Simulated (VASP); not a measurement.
# CuF2 (P4/mmm) in VASP: single point with LDA

Aim: the single point of CuF2 with LDA.

All numbers are computed with VASP 6.6.1; they aren't measurements. Logs are shortened: lines on timing, memory, paths and dates and some standing lists are left out, and cuts for length are marked.

### Step 1. The cell of the first run

The structure is tetragonal, space group P4/mmm (No. 123). The conventional cell has a = 3.747 Å, b = 3.747 Å, c = 3.607 Å, α = 90.00°, β = 90.00°, γ = 90.00°. Within 2.5 Å of Cu (site symmetry 4/mmm) lie 4 F at 1.87 Å. F (site symmetry mmm) has 2 Cu at 1.87 Å within 2.5 Å.

### Step 2. Single point, LDA

INCAR reads:

```
SYSTEM = CuF2
ALGO     = Normal         ! electronic algorithm
EDIFF    = 1E-6           ! SCF threshold, eV
ENCUT    = 600            ! plane-wave cutoff, eV
GGA      = CA             ! functional
GGA_COMPAT= .FALSE.      
ISIF     = 2              ! what is computed and relaxed
ISMEAR   = 1              ! smearing method
LASPH    = .TRUE.         ! aspherical terms in the spheres
LCHARG   = .FALSE.        ! write CHGCAR
LREAL    = .FALSE.        ! projectors in reciprocal space
LWAVE    = .FALSE.        ! write WAVECAR
NBANDS   = 20             ! bands
NELM     = 120            ! most SCF steps
PREC     = Accurate       ! precision mode
SIGMA    = 0.025          ! smearing width, eV
```

KPOINTS reads:

```
k-points
0
G
  6 6 7
  0 0 0
```

POSCAR reads:

```
CuF2
1.0
    3.7470110000      0.0000000000      0.0000000000
    0.0000000000      3.7470110000      0.0000000000
    0.0000000000      0.0000000000      3.6073050000
Cu F
1 2
Direct
    0.0000000000      0.0000000000      0.0000000000
    0.5000000000      0.0000000000      0.0000000000
    0.0000000000      0.5000000000      0.0000000000
```

Potentials or basis: VASP PAW LDA potentials, release 64 (Cu, F).

Started as:

```sh
$ cat potpaw_LDA.64/Cu/POTCAR potpaw_LDA.64/F/POTCAR > POTCAR
$ mpirun -np 1 vasp_std > vasp.out
```

OUTCAR:

```text
SYSTEM = CuF2
   EDIFF = 1E-6
   ENCUT = 600
   GGA = CA
   ISIF = 2
   ISMEAR = 1
   LASPH = .TRUE.
   LREAL = .FALSE.
   NELM = 120
   PREC = Accurate

 ion  position               nearest neighbor table
   1  0.000  0.000  0.000-   2 1.87   3 1.87   3 1.87   2 1.87
   2  0.500  0.000  0.000-   1 1.87   1 1.87
   3  0.000  0.500  0.000-   1 1.87   1 1.87

  LATTYP: Found a simple tetragonal cell.
 ALAT       =     3.7470110000
 C/A-ratio  =     0.9627153483

  Lattice vectors:

 A1 = (   3.7470110000,   0.0000000000,   0.0000000000)
 A2 = (   0.0000000000,   3.7470110000,   0.0000000000)
 A3 = (   0.0000000000,   0.0000000000,   3.6073050000)

Analysis of symmetry for initial positions (statically):
=====================================================================
 Subroutine PRICEL returns:
 Original cell was already a primitive cell.

 Routine SETGRP: Setting up the symmetry group for a
 simple tetragonal supercell.

 Subroutine GETGRP returns: Found 16 space group operations
 (whereof 16 operations were pure point group operations)
 out of a pool of 16 trial point group operations.

The static configuration has the point symmetry D_4h.

Analysis of symmetry for dynamics (positions and initial velocities):
=====================================================================
 Subroutine PRICEL returns:
 Original cell was already a primitive cell.

 Routine SETGRP: Setting up the symmetry group for a
 simple tetragonal supercell.

 Subroutine GETGRP returns: Found 16 space group operations
 (whereof 16 operations were pure point group operations)
 out of a pool of 16 trial point group operations.

The dynamic configuration has the point symmetry D_4h.

 Subroutine INISYM returns: Found 16 space group operations
 (whereof 16 operations are pure point group operations),
 and found     1 'primitive' translations

----------------------------------------------------------------------------------------

                                     Primitive cell

  volume of cell :      50.6469

  direct lattice vectors                    reciprocal lattice vectors
     3.747011000  0.000000000  0.000000000     0.266879387  0.000000000  0.000000000
     0.000000000  3.747011000  0.000000000     0.000000000  0.266879387  0.000000000
     0.000000000  0.000000000  3.607305000     0.000000000  0.000000000  0.277215262

  length of vectors
[... 82 lines left out ...]
   ENCUT  =  600.0 eV  44.10 Ry    6.64 a.u.   7.48  7.48  7.20*2*pi/ulx,y,z
   NELM   =    120;   NELMIN=  2; NELMDL= -5     # of ELM steps
   EDIFF  = 0.1E-05   stopping-criterion for ELM
   LREAL  =      F    real-space projection
   EDIFFG = 0.1E-04   stopping-criterion for IOM
   NSW    =      0    number of steps for IOM
   IBRION =     -1    ionic relax: 0-MD 1-quasi-New 2-CG
   NFREE  =      0    steps in history (QN), initial steepest desc. (CG)
   ISIF   =      2    stress and relaxation
   ISYM   =      2    0-nonsym 1-usesym 2-fastsym
   POTIM  = 0.5000    time-step for ionic-motion
   TEBEG  =    0.0;   TEEND  =   0.0 temperature during run
   PSTRESS=    0.0 pullay stress
   NELECT =      25.0000    total number of electrons
   NUPDOWN=      -1.0000    fix difference up-down
   EMIN   =  10.00;   EMAX   =-10.00  energy-range for DOS
   EFERMI =   0.00;   METHOD = LEGACY
   ISMEAR =     1;   SIGMA  =   0.03  broadening in eV -4-tet -1-fermi 0-gaus
   EFERMI_NEDOS =   21; number of points for ismear=-14 and -15
   IALGO  =     38    algorithm
   IMIX   =      4    mixing-type and parameters
     AMIX     =   0.40;   BMIX     =  1.00
     AMIX_MAG =   1.60;   BMIX_MAG =  1.00
  volume/ion in A,a.u.               =      16.88       113.93
  Fermi-wavevector in a.u.,A,eV,Ry     =   1.293810  2.444947 22.775402  1.673945
  Thomas-Fermi vector in A             =   2.425432
   LORBIT       =      0    0 simple, 1 ext, 2 COOP (PROOUT), +10 PAW based schemes
   GGA     = CA    functional components
   LHFCALC =     F    Hartree Fock is set to
   AEXX    =    0.0000 exact exchange contribution
   IVDW    =     0    specifies the selected vdW correction
   LEPSILON=     F    determine dielectric tensor
   LRPA    =     F    only Hartree local field effects (RPA)
 non-spin polarized calculation
 Methfessel and Paxton  Order N= 1 SIGMA  =   0.03
  energy-cutoff  :      600.00
  volume of cell :       50.65
 maximum number of plane-waves:      1711
 NGX is ok and might be reduce to    30

 number of electron      25.0000000 magnetization

 Free energy of the ion-electron system (eV)
  ---------------------------------------------------
  ext. energy  EPLUGINS =         0.00000000
  ---------------------------------------------------
  free energy    TOTEN  =       -13.18190436 eV

  energy without entropy =      -13.18187766  energy(sigma->0) =      -13.18189546

 E-fermi :  -1.8880     XC(G=0):  -8.6991

 val. band max:       -1.8983266586   @ k =   0.3333   0.1667   0.1429
 cond. band min:      -1.8657032908   @ k =   0.3333   0.1667   0.2857
 fundamental gap:      0.0326233678
 Fermi energy:        -1.8879825082

 k-point     1 :       0.0000    0.0000    0.0000
  band No.  band energies     occupation
      1     -23.8982      2.00000
      2     -23.1665      2.00000
      3      -6.9105      2.00000
      4      -6.9105      2.00000
      5      -5.0848      2.00000
      6      -4.2227      2.00000
[... 541 lines left out ...]
     19      14.7457      0.00000
     20      15.1224      0.00000

 [... further k-points ...]

------------------------ aborting loop because EDIFF is reached ----------------------------------------

  FORCE on cell =-STRESS in cart. coord.  units (eV):
  Direction    XX          YY          ZZ          XY          YZ          ZX
  --------------------------------------------------------------------------------------
  -------------------------------------------------------------------------------------
  Total       -2.8995002     -2.8995002     -0.4050203      0.0000000      0.0000000      0.0000000
  in kB      -91.7235660    -91.7235660    -12.8125198      0.0000000      0.0000000      0.0000000
  external PRESSURE =     -65.4198839 kB  Pullay stress =       0.0000000 kB

 VOLUME and BASIS-vectors are now :
 -----------------------------------------------------------------------------
  energy-cutoff  :      600.00
  volume of cell :       50.65
      direct lattice vectors                 reciprocal lattice vectors
     3.747011000  0.000000000  0.000000000     0.266879387  0.000000000  0.000000000
     0.000000000  3.747011000  0.000000000     0.000000000  0.266879387  0.000000000
     0.000000000  0.000000000  3.607305000     0.000000000  0.000000000  0.277215262

 POSITION                                       TOTAL-FORCE (eV/Angst)
 -----------------------------------------------------------------------------------
      0.00000      0.00000      0.00000         0.000000      0.000000      0.000000
      1.87351      0.00000      0.00000         0.000000      0.000000      0.000000
      0.00000      1.87351      0.00000         0.000000      0.000000      0.000000
 -----------------------------------------------------------------------------------
    total drift:                                0.000000      0.000000      0.000000

  FREE ENERGIE OF THE ION-ELECTRON SYSTEM (eV)
  ---------------------------------------------------
  free  energy   TOTEN  =       -13.1819043615 eV

  energy  without entropy=      -13.1818776595  energy(sigma->0) =      -13.18189546
```

OSZICAR:

```text
N       E                     dE             d eps       ncg     rms          rms(c)
DAV:   1     0.250842734036E+03    0.25084E+03   -0.13482E+04  1636   0.166E+03
DAV:   2     0.114897703341E+02   -0.23935E+03   -0.21988E+03  1680   0.393E+02
DAV:   3    -0.159665473189E+02   -0.27456E+02   -0.26839E+02  1940   0.139E+02
DAV:   4    -0.166817592273E+02   -0.71521E+00   -0.71333E+00  1884   0.224E+01
DAV:   5    -0.166976662674E+02   -0.15907E-01   -0.15904E-01  2000   0.337E+00    0.117E+01
DAV:   6    -0.141807661975E+02    0.25169E+01   -0.27541E+01  2076   0.990E+01    0.736E+00
DAV:   7    -0.132675594892E+02    0.91321E+00   -0.40947E+00  1868   0.896E+01    0.220E+00
DAV:   8    -0.132003208918E+02    0.67239E-01   -0.56558E-01  2444   0.929E+00    0.793E-01
DAV:   9    -0.131820396275E+02    0.18281E-01   -0.36973E-02  2452   0.546E+00    0.220E-01
DAV:  10    -0.131818918038E+02    0.14782E-03   -0.72806E-03  2384   0.164E+00    0.942E-02
DAV:  11    -0.131820258740E+02   -0.13407E-03   -0.17061E-03  2268   0.374E-01    0.843E-02
DAV:  12    -0.131819137816E+02    0.11209E-03   -0.33151E-04  2396   0.221E-01    0.230E-02
DAV:  13    -0.131819096985E+02    0.40830E-05   -0.79142E-05  2420   0.252E-01    0.194E-02
DAV:  14    -0.131819044776E+02    0.52210E-05   -0.14764E-05  2384   0.548E-02    0.432E-03
DAV:  15    -0.131819043615E+02    0.11606E-06   -0.14962E-06  1332   0.105E-02
   1 F= -.13181904E+02 E0= -.13181895E+02  d E =-.267020E-04
```

Run time: 41 s. Hardware: 1 thread of Intel Xeon (Emerald Rapids), shared host; peak memory 0.17 GiB.

What came out:

| Property | Result |
| --- | --- |
| Free energy | -13.1819 eV |
| Pressure | -6.5 GPa |
| Band gap on the k mesh | zero (an odd number of electrons rules out a gap without spin polarisation) |

Stress tensor (GPa, compression positive):
```
-9.17  0.00  0.00
 0.00 -9.17  0.00
 0.00  0.00 -1.28
```

Caveat: the stress differs along the axes, from -9 to -1 GPa; an odd number of electrons without spin polarisation forces a metal; a magnetic or distorted state may lie lower. With open d or f shells a metallic result of LDA can be an artefact of self-interaction; +U or a hybrid may open a gap.

The gap in the log of VASP goes by the Fermi energy; the results here count the filled bands.